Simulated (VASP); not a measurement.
# GaSb in VASP: single point with PBEsol

Aim: the single point of GaSb with PBEsol.

All numbers are computed with VASP 6.6.1; they aren't measurements. Logs are shortened: lines on timing, memory, paths and dates and some standing lists are left out, and cuts for length are marked.

## Step 1: The cell of the first run

The typed cell holds 2 atoms: a = 4.304 Å, b = 4.304 Å, c = 4.321 Å, α = 119.87°, β = 60.13°, γ = 120.00°.

## Step 2: Single point, PBEsol

File INCAR:

```
SYSTEM = GaSb
PREC = Accurate
ENCUT = 500
EDIFF = 1E-6
ISMEAR = 0
SIGMA = 0.1
LREAL = .FALSE.
LASPH = .TRUE.
NELM = 120
ALGO = Normal
ISIF = 2
LWAVE = .FALSE.
LCHARG = .TRUE.
GGA = PS
LELF = .TRUE.
LVHAR = .TRUE.
NBANDS = 16
GGA_COMPAT = .FALSE.
```

File KPOINTS:

```
Automatic mesh
0
G
  9 9 10
  0 0 0
```

File POSCAR:

```
GaSb
1.0
    4.3044884342      0.0000000003     -0.0000627971
   -2.1522442169      3.7277963344      0.0000627971
    2.1521925021     -1.2425689204      3.5345061527
Ga Sb
1 1
Direct
   -0.0002681037      0.0002681037      0.0008408592
    0.7502681037      0.2497318963      0.7491591408
```

Potentials or basis: VASP PAW PBE potentials, release 64 (Ga_d, Sb).

On the command line:

```
$ cat potpaw_PBE.64/Ga_d/POTCAR potpaw_PBE.64/Sb/POTCAR > POTCAR
$ mpirun -np 1 vasp_std > vasp.out
```

OUTCAR:

```text
SYSTEM = GaSb
   PREC = Accurate
   ENCUT = 500
   EDIFF = 1E-6
   ISMEAR = 0
   LREAL = .FALSE.
   LASPH = .TRUE.
   NELM = 120
   ISIF = 2
   GGA = PS

 ion  position               nearest neighbor table
   1  1.000  0.000  0.001-   2 2.64   2 2.64   2 2.64   2 2.64
   2  0.750  0.250  0.749-   1 2.64   1 2.64   1 2.64   1 2.64

  LATTYP: Found a base centered monoclinic cell.
 ALAT       =     7.4555926694
 B/A-ratio  =     0.5773502692
 C/A-ratio  =     0.5795277179
 COS(beta)  =    -0.5751534006

  Lattice vectors:

 A1 = (  -2.1522442169,   3.7277963344,   0.0000627971)
 A2 = (  -4.3044884342,  -0.0000000003,   0.0000627971)
 A3 = (   2.1521925021,  -1.2425689204,   3.5345061527)

Analysis of symmetry for initial positions (statically):
=====================================================================
 Subroutine PRICEL returns:
 Original cell was already a primitive cell.

 Routine SETGRP: Setting up the symmetry group for a
 base centered monoclinic supercell.

 Subroutine GETGRP returns: Found  2 space group operations
 (whereof  2 operations were pure point group operations)
 out of a pool of  4 trial point group operations.

The static configuration has the point symmetry C_1h.

Analysis of symmetry for dynamics (positions and initial velocities):
=====================================================================
 Subroutine PRICEL returns:
 Original cell was already a primitive cell.

 Routine SETGRP: Setting up the symmetry group for a
 base centered monoclinic supercell.

 Subroutine GETGRP returns: Found  2 space group operations
 (whereof  2 operations were pure point group operations)
 out of a pool of  4 trial point group operations.

The dynamic configuration has the point symmetry C_1h.

 Subroutine INISYM returns: Found  2 space group operations
 (whereof  2 operations are pure point group operations),
 and found     1 'primitive' translations

----------------------------------------------------------------------------------------

                                     Primitive cell

  volume of cell :      56.7163

  direct lattice vectors                    reciprocal lattice vectors
     4.304488434  0.000000000 -0.000062797     0.232314268  0.134128294 -0.094304936
    -2.152244217  3.727796334  0.000062797     0.000001376  0.268254204  0.094304936
     2.152192502 -1.242568920  3.534506153     0.000004127 -0.000002383  0.282921606

  length of vectors
     4.304488435  4.304488435  4.320722605     0.284347919  0.284347919  0.282921606

  position of ions in fractional coordinates (direct lattice)
     0.999731896  0.000268104  0.000840859
     0.750268104  0.249731896  0.749159141

  ion indices of the primitive-cell ions
   primitive index   ion index
                 1           1
                 2           2

----------------------------------------------------------------------------------------

 KPOINTS: Automatic mesh

Automatic generation of k-mesh.
 Grid dimensions read from file:
 generate k-points for:    9    9   10

 Generating k-lattice:

  Cartesian coordinates                     Fractional coordinates (reciprocal lattice)
     0.025812696  0.014903144 -0.010478326     0.111111111  0.000000000 -0.000000000
     0.000000153  0.029806023  0.010478326     0.000000000  0.111111111  0.000000000
     0.000000413 -0.000000238  0.028292161     0.000000000 -0.000000000  0.100000000

  Length of vectors
     0.031594213  0.031594213  0.028292161

  Shift w.r.t. Gamma in fractional coordinates (k-lattice)
     0.000000000  0.000000000  0.000000000

 Subroutine IBZKPT returns following result:
 ===========================================

 Found    230 irreducible k-points:

 Following reciprocal coordinates:
            Coordinates               Weight
  0.000000  0.000000  0.000000      1.000000
  0.111111 -0.000000 -0.000000      4.000000
  0.222222 -0.000000 -0.000000      4.000000
  0.333333 -0.000000 -0.000000      4.000000
  0.444444 -0.000000 -0.000000      4.000000
  0.111111  0.111111 -0.000000      2.000000
[... 16 lines left out ...]
 -0.333333  0.333333  0.000000      2.000000
  0.444444  0.444444 -0.000000      2.000000
 [... further k-points ...]
   k-points           NKPTS =    230   k-points in BZ     NKDIM =    230   number of bands    NBANDS=     16
   number of dos      NEDOS =    301   number of ions     NIONS =      2
   total plane-waves  NPLWV =  32768
   dimension x,y,z NGX =    32 NGY =   32 NGZ =   32
   dimension x,y,z NGXF=    64 NGYF=   64 NGZF=   64
   ions per type =               1   1
   NGX,Y,Z   is equivalent  to a cutoff of  12.36, 12.36, 12.31 a.u.
   NGXF,Y,Z  is equivalent  to a cutoff of  24.72, 24.72, 24.62 a.u.
 SYSTEM =  GaSb
   PREC   = accura    normal or accurate (medium, high low for compatibility)
   ISTART =      0    job   : 0-new  1-cont  2-samecut
   ICHARG =      2    charge: 1-file 2-atom 10-const
   ISPIN  =      1    spin polarized calculation?
   LNONCOLLINEAR =      F non collinear calculations
   LSORBIT =      F    spin-orbit coupling
   LASPH  =      T    aspherical Exc in radial PAW
   ENCUT  =  500.0 eV  36.75 Ry    6.06 a.u.   7.85  7.85  7.88*2*pi/ulx,y,z
   NELM   =    120;   NELMIN=  2; NELMDL= -5     # of ELM steps
   EDIFF  = 0.1E-05   stopping-criterion for ELM
   LREAL  =      F    real-space projection
   EDIFFG = 0.1E-04   stopping-criterion for IOM
   NSW    =      0    number of steps for IOM
   IBRION =     -1    ionic relax: 0-MD 1-quasi-New 2-CG
   NFREE  =      0    steps in history (QN), initial steepest desc. (CG)
   ISIF   =      2    stress and relaxation
   ISYM   =      2    0-nonsym 1-usesym 2-fastsym
   POTIM  = 0.5000    time-step for ionic-motion
   TEBEG  =    0.0;   TEEND  =   0.0 temperature during run
   PSTRESS=    0.0 pullay stress
   NELECT =      18.0000    total number of electrons
   NUPDOWN=      -1.0000    fix difference up-down
   EMIN   =  10.00;   EMAX   =-10.00  energy-range for DOS
   EFERMI =   0.00;   METHOD = LEGACY
   ISMEAR =     0;   SIGMA  =   0.10  broadening in eV -4-tet -1-fermi 0-gaus
   EFERMI_NEDOS =   21; number of points for ismear=-14 and -15
   IALGO  =     38    algorithm
   IMIX   =      4    mixing-type and parameters
     AMIX     =   0.40;   BMIX     =  1.00
     AMIX_MAG =   1.60;   BMIX_MAG =  1.00
  volume/ion in A,a.u.               =      28.36       191.37
  Fermi-wavevector in a.u.,A,eV,Ry     =   1.116683  2.110224 16.966197  1.246980
  Thomas-Fermi vector in A             =   2.253299
   LORBIT       =      0    0 simple, 1 ext, 2 COOP (PROOUT), +10 PAW based schemes
   GGA     = PS    functional components
   LHFCALC =     F    Hartree Fock is set to
   AEXX    =    0.0000 exact exchange contribution
   IVDW    =     0    specifies the selected vdW correction
   LEPSILON=     F    determine dielectric tensor
   LRPA    =     F    only Hartree local field effects (RPA)
 non-spin polarized calculation
 Gauss-broadening in eV      SIGMA  =   0.10
  energy-cutoff  :      500.00
  volume of cell :       56.72
 maximum number of plane-waves:      1459
   NGX = 15   NGY = 15   NGZ = 15

 number of electron      17.9999985 magnetization

 Free energy of the ion-electron system (eV)
  ---------------------------------------------------
  ext. energy  EPLUGINS =         0.00000000
  ---------------------------------------------------
  free energy    TOTEN  =        -8.15190173 eV

  energy without entropy =       -8.15169802  energy(sigma->0) =       -8.15179988

 E-fermi :   4.8936     XC(G=0):  -9.3074

 val. band max:        4.8854662354   @ k =   0.0000   0.0000   0.0000
 cond. band min:       5.1979293696   @ k =   0.4444  -0.0000  -0.0000
 fundamental gap:      0.3124631342
 Fermi energy:         4.8936082134

 k-point     1 :       0.0000    0.0000    0.0000
  band No.  band energies     occupation
      1     -10.1897      2.00000
      2     -10.1895      2.00000
      3     -10.1894      2.00000
      4     -10.1378      2.00000
      5     -10.1377      2.00000
      6      -6.7428      2.00000
[... 8 lines left out ...]
     15      13.4451      0.00000
     16      13.4456      0.00000

 k-point     2 :       0.1111   -0.0000   -0.0000
  band No.  band energies     occupation
      1     -10.1931      2.00000
      2     -10.1881      2.00000
      3     -10.1879      2.00000
      4     -10.1379      2.00000
      5     -10.1379      2.00000
      6      -6.6138      2.00000
[... 8 lines left out ...]
     15      12.6704      0.00000
     16      12.6934      0.00000

 k-point     3 :       0.2222   -0.0000   -0.0000
  band No.  band energies     occupation
      1     -10.2021      2.00000
      2     -10.1845      2.00000
      3     -10.1843      2.00000
      4     -10.1382      2.00000
      5     -10.1381      2.00000
      6      -6.2414      2.00000
[... 8 lines left out ...]
     15      12.2948      0.00000
     16      12.3443      0.00000

 k-point     4 :       0.3333   -0.0000   -0.0000
  band No.  band energies     occupation
      1     -10.2121      2.00000
      2     -10.1807      2.00000
      3     -10.1807      2.00000
      4     -10.1381      2.00000
      5     -10.1378      2.00000
      6      -5.6887      2.00000
[... 8 lines left out ...]
     15      12.8753      0.00000
     16      12.9497      0.00000

 k-point     5 :       0.4444   -0.0000   -0.0000
  band No.  band energies     occupation
      1     -10.2185      2.00000
      2     -10.1786      2.00000
      3     -10.1786      2.00000
      4     -10.1377      2.00000
      5     -10.1373      2.00000
      6      -5.1711      2.00000
[... 8 lines left out ...]
     15      14.1903      0.00000
     16      14.2792      0.00000

 k-point     6 :       0.1111    0.1111   -0.0000
  band No.  band energies     occupation
      1     -10.1991      2.00000
      2     -10.1864      2.00000
      3     -10.1845      2.00000
      4     -10.1388      2.00000
      5     -10.1375      2.00000
      6      -6.4023      2.00000
[... 8 lines left out ...]
     15      12.0611      0.00000
     16      12.5456      0.00000

 k-point     7 :       0.2222    0.1111   -0.0000
  band No.  band energies     occupation
      1     -10.2082      2.00000
      2     -10.1825      2.00000
      3     -10.1807      2.00000
      4     -10.1394      2.00000
      5     -10.1375      2.00000
      6      -5.9626      2.00000
[... 8 lines left out ...]
     15      12.5232      0.00000
     16      13.6221      0.00000

 k-point     8 :       0.3333    0.1111   -0.0000
  band No.  band energies     occupation
      1     -10.2166      2.00000
      2     -10.1788      2.00000
      3     -10.1781      2.00000
      4     -10.1389      2.00000
      5     -10.1376      2.00000
      6      -5.3895      2.00000
[... 8 lines left out ...]
     15      12.5195      0.00000
     16      15.0008      0.00000

 k-point     9 :       0.4444    0.1111   -0.0000
  band No.  band energies     occupation
      1     -10.2207      2.00000
      2     -10.1773      2.00000
      3     -10.1767      2.00000
      4     -10.1383      2.00000
      5     -10.1377      2.00000
      6      -4.9910      2.00000
[... 8 lines left out ...]
     15      13.8153      0.00000
     16      13.9669      0.00000
[... 172 lines left out ...]
 k-point    19 :      -0.2222    0.2222    0.0000
  band No.  band energies     occupation
      1     -10.2108      2.00000
      2     -10.1791      2.00000
      3     -10.1791      2.00000
      4     -10.1423      2.00000
      5     -10.1359      2.00000
      6      -6.0685      2.00000
[... 8 lines left out ...]
     15      13.2859      0.00000
     16      14.0820      0.00000

 k-point    20 :       0.3333    0.3333   -0.0000
  band No.  band energies     occupation
      1     -10.2275      2.00000
      2     -10.1724      2.00000
      3     -10.1697      2.00000
      4     -10.1427      2.00000
      5     -10.1376      2.00000
      6      -4.4902      2.00000
[... 8 lines left out ...]
     15      12.8756      0.00000
     16      16.8380      0.00000

 k-point    21 :       0.4444    0.3333   -0.0000
  band No.  band energies     occupation
      1     -10.2311      2.00000
      2     -10.1696      2.00000
      3     -10.1672      2.00000
      4     -10.1459      2.00000
      5     -10.1356      2.00000
      6      -4.4008      2.00000
[... 8 lines left out ...]
     15      14.2410      0.00000
     16      16.4017      0.00000

 k-point    22 :      -0.4444    0.3333    0.0000
  band No.  band energies     occupation
      1     -10.2310      2.00000
      2     -10.1683      2.00000
      3     -10.1674      2.00000
      4     -10.1477      2.00000
      5     -10.1344      2.00000
      6      -4.7950      2.00000
[... 8 lines left out ...]
     15      15.3228      0.00000
     16      15.6062      0.00000

 k-point    23 :      -0.3333    0.3333    0.0000
  band No.  band energies     occupation
      1     -10.2263      2.00000
      2     -10.1704      2.00000
      3     -10.1703      2.00000
      4     -10.1469      2.00000
      5     -10.1345      2.00000
      6      -5.2860      2.00000
[... 8 lines left out ...]
     15      14.8786      0.00000
     16      15.3635      0.00000

 k-point    24 :       0.4444    0.4444   -0.0000
  band No.  band energies     occupation
      1     -10.2357      2.00000
      2     -10.1654      2.00000
      3     -10.1643      2.00000
      4     -10.1493      2.00000
      5     -10.1340      2.00000
      6      -4.2361      2.00000
[... 8 lines left out ...]
     15      15.0621      0.00000
     16      15.9746      0.00000

 [... further k-points ...]

------------------------ aborting loop because EDIFF is reached ----------------------------------------

  FORCE on cell =-STRESS in cart. coord.  units (eV):
  Direction    XX          YY          ZZ          XY          YZ          ZX
  --------------------------------------------------------------------------------------
  -------------------------------------------------------------------------------------
  Total        0.1993583      0.2011772      0.0336063      0.0015752      0.0000227     -0.0000393
  in kB        5.6316721      5.6830547      0.9493449      0.0444986      0.0006412     -0.0011104
  external PRESSURE =       4.0880239 kB  Pullay stress =       0.0000000 kB

 VOLUME and BASIS-vectors are now :
 -----------------------------------------------------------------------------
  energy-cutoff  :      500.00
  volume of cell :       56.72
      direct lattice vectors                 reciprocal lattice vectors
     4.304488434  0.000000000 -0.000062797     0.232314268  0.134128294 -0.094304936
    -2.152244217  3.727796334  0.000062797     0.000001376  0.268254204  0.094304936
     2.152192502 -1.242568920  3.534506153     0.000004127 -0.000002383  0.282921606

 POSITION                                       TOTAL-FORCE (eV/Angst)
 -----------------------------------------------------------------------------------
      4.30457     -0.00005      0.00291        -0.000014      0.000008      0.000777
      4.30437      0.00007      2.64788         0.000014     -0.000008     -0.000777
 -----------------------------------------------------------------------------------
    total drift:                                0.000005     -0.000003     -0.000647

  FREE ENERGIE OF THE ION-ELECTRON SYSTEM (eV)
  ---------------------------------------------------
  free  energy   TOTEN  =        -8.1519017344 eV

  energy  without entropy=       -8.1516980184  energy(sigma->0) =       -8.15179988
```

It took 85 s on 1 thread of Intel Xeon (Emerald Rapids), shared host; peak memory 0.33 GiB.

What came out:

* Free energy: -8.1519 eV
* Pressure: 0.4 GPa
* Band gap on the k mesh: 0.04 eV

Levels at points of the mesh, in eV from the valence-band top:
```csv
k point,band 7,band 8,band 9,band 10,band 11,band 12
"(0.00, 0.00, 0.00)",-0.05,0.00,0.00,0.04,2.71,2.75
"(0.00, 0.00, 0.50)",-6.47,-1.16,-1.16,0.40,3.72,3.72
```

Caveat: the smearing spreads over this small gap; semilocal functionals underestimate gaps, and a narrow one can read as zero; the PAW data sets were made with another functional, which shifts forces and pressure a little; spin-orbit coupling is left out, which moves the levels of the heavy elements. A k mesh can miss the band edges.

The gap in the log of VASP goes by the Fermi energy; the results here count the filled bands.